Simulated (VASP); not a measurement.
# RbGaI3 (Pm-3m) in VASP: a series of runs

RbGaI3 is run at these levels: PBE, PBE+D3(BJ); tasks: single point.

Program: VASP 6.6.1. These are calculated values, not measurements. Logs are shortened: lines on timing, memory, paths and dates and some standing lists are left out, and cuts for length are marked.

## (1) The cell of the first run

It takes space group Pm-3m (No. 221, cubic). The conventional cell has a = 5.974 Å, b = 5.974 Å, c = 5.974 Å, α = 90.00°, β = 90.00°, γ = 90.00°. Within 3.9 Å of Ga (site symmetry m-3m) lie 6 I at 2.99 Å. Within 5.5 Å of Rb (site symmetry m-3m) lie 12 I at 4.22 Å and 8 Ga at 5.17 Å. Within 3.9 Å of I (site symmetry 4/mmm) lie 2 Ga at 2.99 Å.

## (2) Single point, PBE

The input, INCAR:

```
SYSTEM = RbGaI3
PREC = Accurate
ENCUT = 500
EDIFF = 1E-6
ISMEAR = -5
SIGMA = 0.1
LREAL = .False.
LASPH = .True.
NELM = 120
ALGO = Normal
ISIF = 2
LWAVE = .False.
LCHARG = .False.
GGA = PE
NBANDS = 30
GGA_COMPAT = .False.
```

The input, KPOINTS:

```
Automatic mesh
0
Gamma
  3 3 3
  0 0 0
```

The input, POSCAR:

```
RbGaI3
1.0
    5.9741110000      0.0000000000      0.0000000000
    0.0000000000      5.9741110000      0.0000000000
    0.0000000000      0.0000000000      5.9741110000
Ga Rb I
1 1 3
Direct
    0.0000000000      0.0000000000      0.0000000000
    0.5000000000      0.5000000000      0.5000000000
    0.5000000000      0.0000000000      0.0000000000
    0.0000000000      0.5000000000      0.0000000000
    0.0000000000      0.0000000000      0.5000000000
```

Potentials or basis: VASP PAW PBE potentials, release 64 (Ga_d, Rb_sv, I).

Run with:

```
cat potpaw_PBE.64/Ga_d/POTCAR potpaw_PBE.64/Rb_sv/POTCAR potpaw_PBE.64/I/POTCAR > POTCAR
mpirun -np 1 vasp_std > vasp.out
```

OUTCAR:

```text
SYSTEM = RbGaI3
   PREC = Accurate
   ENCUT = 500
   EDIFF = 1E-6
   ISMEAR = -5
   LREAL = .False.
   LASPH = .True.
   NELM = 120
   ISIF = 2
   GGA = PE

 ion  position               nearest neighbor table
   1  0.000  0.000  0.000-   3 2.99   4 2.99   5 2.99   5 2.99   4 2.99   3 2.99
   2  0.500  0.500  0.500-   3 4.22   4 4.22   5 4.22   3 4.22   4 4.22   3 4.22   5 4.22   3 4.22
                             4 4.22   5 4.22   4 4.22   5 4.22
   3  0.500  0.000  0.000-   1 2.99   1 2.99   2 4.22   2 4.22   2 4.22   2 4.22
   4  0.000  0.500  0.000-   1 2.99   1 2.99   2 4.22   2 4.22   2 4.22   2 4.22
   5  0.000  0.000  0.500-   1 2.99   1 2.99   2 4.22   2 4.22   2 4.22   2 4.22

  LATTYP: Found a simple cubic cell.
 ALAT       =     5.9741110000

  Lattice vectors:

 A1 = (   5.9741110000,   0.0000000000,   0.0000000000)
 A2 = (   0.0000000000,   5.9741110000,   0.0000000000)
 A3 = (   0.0000000000,   0.0000000000,   5.9741110000)

Analysis of symmetry for initial positions (statically):
=====================================================================
 Subroutine PRICEL returns:
 Original cell was already a primitive cell.

 Routine SETGRP: Setting up the symmetry group for a
 simple cubic supercell.

 Subroutine GETGRP returns: Found 48 space group operations
 (whereof 48 operations were pure point group operations)
 out of a pool of 48 trial point group operations.

The static configuration has the point symmetry O_h .

Analysis of symmetry for dynamics (positions and initial velocities):
=====================================================================
 Subroutine PRICEL returns:
 Original cell was already a primitive cell.

 Routine SETGRP: Setting up the symmetry group for a
 simple cubic supercell.

 Subroutine GETGRP returns: Found 48 space group operations
 (whereof 48 operations were pure point group operations)
 out of a pool of 48 trial point group operations.

The dynamic configuration has the point symmetry O_h .

 Subroutine INISYM returns: Found 48 space group operations
 (whereof 48 operations are pure point group operations),
 and found     1 'primitive' translations

----------------------------------------------------------------------------------------

                                     Primitive cell

  volume of cell :     213.2160

  direct lattice vectors                    reciprocal lattice vectors
     5.974111000  0.000000000  0.000000000     0.167388922  0.000000000  0.000000000
     0.000000000  5.974111000  0.000000000     0.000000000  0.167388922  0.000000000
     0.000000000  0.000000000  5.974111000     0.000000000  0.000000000  0.167388922

  length of vectors
     5.974111000  5.974111000  5.974111000     0.167388922  0.167388922  0.167388922

  position of ions in fractional coordinates (direct lattice)
     0.000000000  0.000000000  0.000000000
     0.500000000  0.500000000  0.500000000
     0.500000000  0.000000000  0.000000000
     0.000000000  0.500000000  0.000000000
     0.000000000  0.000000000  0.500000000

  ion indices of the primitive-cell ions
   primitive index   ion index
                 1           1
                 2           2
                 3           3
                 4           4
                 5           5

----------------------------------------------------------------------------------------

 KPOINTS: Automatic mesh

Automatic generation of k-mesh.
 Grid dimensions read from file:
 generate k-points for:    3    3    3

 Generating k-lattice:

  Cartesian coordinates                     Fractional coordinates (reciprocal lattice)
     0.055796307  0.000000000  0.000000000     0.333333333  0.000000000  0.000000000
     0.000000000  0.055796307  0.000000000     0.000000000  0.333333333  0.000000000
     0.000000000  0.000000000  0.055796307     0.000000000  0.000000000  0.333333333

  Length of vectors
     0.055796307  0.055796307  0.055796307

  Shift w.r.t. Gamma in fractional coordinates (k-lattice)
     0.000000000  0.000000000  0.000000000

 TETIRR: Found     11 inequivalent tetrahedra from      162

 Subroutine IBZKPT returns following result:
 ===========================================

 Found      4 irreducible k-points:

 Following reciprocal coordinates:
            Coordinates               Weight
  0.000000  0.000000  0.000000      1.000000
  0.333333  0.000000  0.000000      6.000000
  0.333333  0.333333  0.000000     12.000000
  0.333333  0.333333  0.333333      8.000000
   k-points           NKPTS =      4   k-points in BZ     NKDIM =      4   number of bands    NBANDS=     30
   number of dos      NEDOS =    301   number of ions     NIONS =      5
   total plane-waves  NPLWV = 110592
   dimension x,y,z NGX =    48 NGY =   48 NGZ =   48
   dimension x,y,z NGXF=    96 NGYF=   96 NGZF=   96
   ions per type =               1   1   3
   NGX,Y,Z   is equivalent  to a cutoff of  13.36, 13.36, 13.36 a.u.
   NGXF,Y,Z  is equivalent  to a cutoff of  26.71, 26.71, 26.71 a.u.
 SYSTEM =  RbGaI3
   PREC   = accura    normal or accurate (medium, high low for compatibility)
   ISTART =      0    job   : 0-new  1-cont  2-samecut
   ICHARG =      2    charge: 1-file 2-atom 10-const
   ISPIN  =      1    spin polarized calculation?
   LNONCOLLINEAR =      F non collinear calculations
   LSORBIT =      F    spin-orbit coupling
   LASPH  =      T    aspherical Exc in radial PAW
   ENCUT  =  500.0 eV  36.75 Ry    6.06 a.u.  10.89 10.89 10.89*2*pi/ulx,y,z
   NELM   =    120;   NELMIN=  2; NELMDL= -5     # of ELM steps
   EDIFF  = 0.1E-05   stopping-criterion for ELM
   LREAL  =      F    real-space projection
   EDIFFG = 0.1E-04   stopping-criterion for IOM
   NSW    =      0    number of steps for IOM
   IBRION =     -1    ionic relax: 0-MD 1-quasi-New 2-CG
   NFREE  =      0    steps in history (QN), initial steepest desc. (CG)
   ISIF   =      2    stress and relaxation
   ISYM   =      2    0-nonsym 1-usesym 2-fastsym
   POTIM  = 0.5000    time-step for ionic-motion
   TEBEG  =    0.0;   TEEND  =   0.0 temperature during run
   PSTRESS=    0.0 pullay stress
   NELECT =      43.0000    total number of electrons
   NUPDOWN=      -1.0000    fix difference up-down
   EMIN   =  10.00;   EMAX   =-10.00  energy-range for DOS
   EFERMI =   0.00;   METHOD = LEGACY
   ISMEAR =    -5;   SIGMA  =   0.10  broadening in eV -4-tet -1-fermi 0-gaus
   EFERMI_NEDOS =   21; number of points for ismear=-14 and -15
   IALGO  =     38    algorithm
   IMIX   =      4    mixing-type and parameters
     AMIX     =   0.40;   BMIX     =  1.00
     AMIX_MAG =   1.60;   BMIX_MAG =  1.00
  volume/ion in A,a.u.               =      42.64       287.77
  Fermi-wavevector in a.u.,A,eV,Ry     =   0.960044  1.814220 12.540272  0.921684
  Thomas-Fermi vector in A             =   2.089293
   LORBIT       =      0    0 simple, 1 ext, 2 COOP (PROOUT), +10 PAW based schemes
   GGA     = PE    functional components
   LHFCALC =     F    Hartree Fock is set to
   AEXX    =    0.0000 exact exchange contribution
   IVDW    =     0    specifies the selected vdW correction
   LEPSILON=     F    determine dielectric tensor
   LRPA    =     F    only Hartree local field effects (RPA)
 non-spin polarized calculation
 Fermi weights with tetrahedron method with Bloechl corrections
  energy-cutoff  :      500.00
  volume of cell :      213.22
 maximum number of plane-waves:      5449
 NGX is ok and might be reduce to    48

 number of electron      42.9999992 magnetization

 Free energy of the ion-electron system (eV)
  ---------------------------------------------------
  ext. energy  EPLUGINS =         0.00000000
  ---------------------------------------------------
  free energy    TOTEN  =       -12.35328620 eV

  energy without entropy =      -12.35328620  energy(sigma->0) =      -12.35328620

 E-fermi :   1.6101     XC(G=0):  -7.6348

 val. band max:        1.0981736295   @ k =   0.3333   0.0000   0.0000
 cond. band min:       1.6183380133   @ k =   0.3333   0.3333   0.0000
 fundamental gap:      0.5201643838
 Fermi energy:         1.6101225407

 k-point     1 :       0.0000    0.0000    0.0000
  band No.  band energies     occupation
      1     -25.0157      2.00000
      2     -13.1146      2.00000
      3     -13.1146      2.00000
      4     -13.0611      2.00000
      5     -13.0611      2.00000
      6     -13.0611      2.00000
[... 22 lines left out ...]
     29       8.6382      0.00000
     30       8.6382      0.00000

 k-point     2 :       0.3333    0.0000    0.0000
  band No.  band energies     occupation
      1     -25.0156      2.00000
      2     -13.1146      2.00000
      3     -13.1038      2.00000
      4     -13.0615      2.00000
      5     -13.0615      2.00000
      6     -13.0611      2.00000
[... 22 lines left out ...]
     29       7.4623      0.00000
     30       8.0354      0.00000

 k-point     3 :       0.3333    0.3333    0.0000
  band No.  band energies     occupation
      1     -25.0155      2.00000
      2     -13.1094      2.00000
      3     -13.0976      2.00000
      4     -13.0618      2.00000
      5     -13.0615      2.00000
      6     -13.0615      2.00000
[... 22 lines left out ...]
     29       7.7456      0.00000
     30       7.7964      0.00000

 k-point     4 :       0.3333    0.3333    0.3333
  band No.  band energies     occupation
      1     -25.0154      2.00000
      2     -13.0976      2.00000
      3     -13.0976      2.00000
      4     -13.0618      2.00000
      5     -13.0618      2.00000
      6     -13.0618      2.00000
[... 22 lines left out ...]
     29       7.3935      0.00000
     30       8.5317      0.00000

------------------------ aborting loop because EDIFF is reached ----------------------------------------

  FORCE on cell =-STRESS in cart. coord.  units (eV):
  Direction    XX          YY          ZZ          XY          YZ          ZX
  --------------------------------------------------------------------------------------
  -------------------------------------------------------------------------------------
  Total       -0.6841651     -0.6841651     -0.6841651     -0.0000000     -0.0000000     -0.0000000
  in kB       -5.1410478     -5.1410478     -5.1410478     -0.0000000     -0.0000000     -0.0000000
  external PRESSURE =      -5.1410478 kB  Pullay stress =       0.0000000 kB

 VOLUME and BASIS-vectors are now :
 -----------------------------------------------------------------------------
  energy-cutoff  :      500.00
  volume of cell :      213.22
      direct lattice vectors                 reciprocal lattice vectors
     5.974111000  0.000000000  0.000000000     0.167388922  0.000000000  0.000000000
     0.000000000  5.974111000  0.000000000     0.000000000  0.167388922  0.000000000
     0.000000000  0.000000000  5.974111000     0.000000000  0.000000000  0.167388922

 POSITION                                       TOTAL-FORCE (eV/Angst)
 -----------------------------------------------------------------------------------
      0.00000      0.00000      0.00000         0.000000      0.000000      0.000000
      2.98706      2.98706      2.98706         0.000000      0.000000      0.000000
      2.98706      0.00000      0.00000         0.000000      0.000000      0.000000
      0.00000      2.98706      0.00000         0.000000      0.000000      0.000000
      0.00000      0.00000      2.98706         0.000000      0.000000      0.000000
 -----------------------------------------------------------------------------------
    total drift:                                0.000000     -0.000000      0.000000

  FREE ENERGIE OF THE ION-ELECTRON SYSTEM (eV)
  ---------------------------------------------------
  free  energy   TOTEN  =       -12.3532861976 eV

  energy  without entropy=      -12.3532861976  energy(sigma->0) =      -12.35328620
```

It took 43 s on 1 thread of Intel Xeon (Emerald Rapids), shared host; peak memory 0.32 GiB.

Results:

* Free energy: -12.3533 eV
* Pressure: -0.5 GPa
* Band gap on the k mesh: zero (an odd number of electrons rules out a gap without spin polarisation)

Levels at points of the mesh, in eV from the Fermi level:
```
           k point  band 19  band 20  band 21  band 22  band 23  band 24
(0.00, 0.00, 0.00)    -1.26    -1.02    -1.02    -1.02     3.05     4.52
```

Caveat: spin-orbit coupling is left out, which moves the levels of the heavy elements; an odd number of electrons without spin polarisation forces a metal; a magnetic or distorted state may lie lower; tetrahedron occupations give inexact forces and stress in metals.

## (3) Single point, PBE+D3(BJ)

INCAR: that of step 2 with these lines changed.

```diff
@@ -4,4 +4,4 @@
 EDIFF = 1E-6
-ISMEAR = -5
-SIGMA = 0.1
+ISMEAR = -1
+SIGMA = 0.0309
 LREAL = .False.
@@ -14,2 +14,3 @@
 GGA = PE
+IVDW = 12
 NBANDS = 30
```

KPOINTS is that of step 2.

POSCAR is that of step 2.

Potentials or basis: VASP PAW PBE potentials, release 64 (Ga_d, Rb_sv, I).

Run with:

```
cat potpaw_PBE.64/Ga_d/POTCAR potpaw_PBE.64/Rb_sv/POTCAR potpaw_PBE.64/I/POTCAR > POTCAR
mpirun -np 1 vasp_std > vasp.out
```

Run time: 26 s. Hardware: 1 thread of Intel Xeon 8481C, shared host; peak memory 0.32 GiB.

Results (log left out):

- Free energy: -13.5603 eV
- Pressure: -1.4 GPa
- Band gap on the k mesh: zero (an odd number of electrons rules out a gap without spin polarisation)
- Dispersion energy per atom: -0.247 eV

Levels at points of the mesh, in eV from the Fermi level:
```csv
k point,band 19,band 20,band 21,band 22,band 23,band 24,band 25,band 26
"(0.00, 0.00, 0.00)",-1.28,-1.05,-1.05,-1.05,3.02,4.50,4.50,4.85
```

Caveat: spin-orbit coupling is left out, which moves the levels of the heavy elements; an odd number of electrons without spin polarisation forces a metal; a magnetic or distorted state may lie lower.

## (4) Single point, PBE

The input, INCAR:

```
PREC = Accurate ; ENCUT = 500
EDIFF = 1E-6 ; ISMEAR = -1
SIGMA = 0.0309 ; LREAL = F
LASPH = T ; NELM = 120
ALGO = Normal ; ISIF = 2
LWAVE = F ; LCHARG = T
GGA = PE ; LELF = T
LVHAR = T ; NBANDS = 30
GGA_COMPAT = F
```

The input, KPOINTS:

```
regular mesh
0
Gamma
  3 3 3
```

POSCAR is that of step 3.

Run with:

```
cat potpaw_PBE.64/Ga_d/POTCAR potpaw_PBE.64/Rb_sv/POTCAR potpaw_PBE.64/I/POTCAR > POTCAR
mpirun -np 1 vasp_std > vasp.out
```

It took 39 s on 1 thread of Intel Xeon 8481C, shared host; peak memory 0.32 GiB.

It converged, with:

```
Free energy            : -12.3248 eV
Pressure               : -0.5 GPa
Band gap on the k mesh : zero (an odd number of electrons rules out a gap without spin polarisation)
```

Levels at points of the mesh, in eV from the Fermi level:
```csv
k point,band 19,band 20,band 21,band 22,band 23,band 24,band 25,band 26
"(0.00, 0.00, 0.00)",-1.28,-1.05,-1.05,-1.05,3.02,4.50,4.50,4.85
```

Caveat: spin-orbit coupling is left out, which moves the levels of the heavy elements; an odd number of electrons without spin polarisation forces a metal; a magnetic or distorted state may lie lower.

## (5) The runs side by side

```csv
level,smearing,gap on the mesh (eV),pressure (GPa)
PBE,tetrahedron,none,-0.5
PBE+D3(BJ),fermi-dirac 0.0309 eV,none,-1.4
PBE,fermi-dirac 0.0309 eV,none,-0.5
```

Alike in all rows: task single point; potentials or basis VASP PAW PBE potentials, release 64 (Ga_d, Rb_sv, I); no spin polarisation; cell as given; k mesh 3 × 3 × 3; cutoff (eV) 500.

The pressure there spans -1.4 GPa (PBE+D3(BJ)) to -0.5 GPa (PBE); a positive pressure means that this level wants a larger cell, a negative one a smaller.

Caveats: spin-orbit coupling is left out, which moves the levels of the heavy elements; an odd number of electrons without spin polarisation forces a metal; a magnetic or distorted state may lie lower; tetrahedron occupations give inexact forces and stress in metals (at least some runs).

Total energies depend on the potentials used, so only differences within one code and one set of settings carry meaning.

The gap in the log of VASP goes by the Fermi energy; the results here count the filled bands.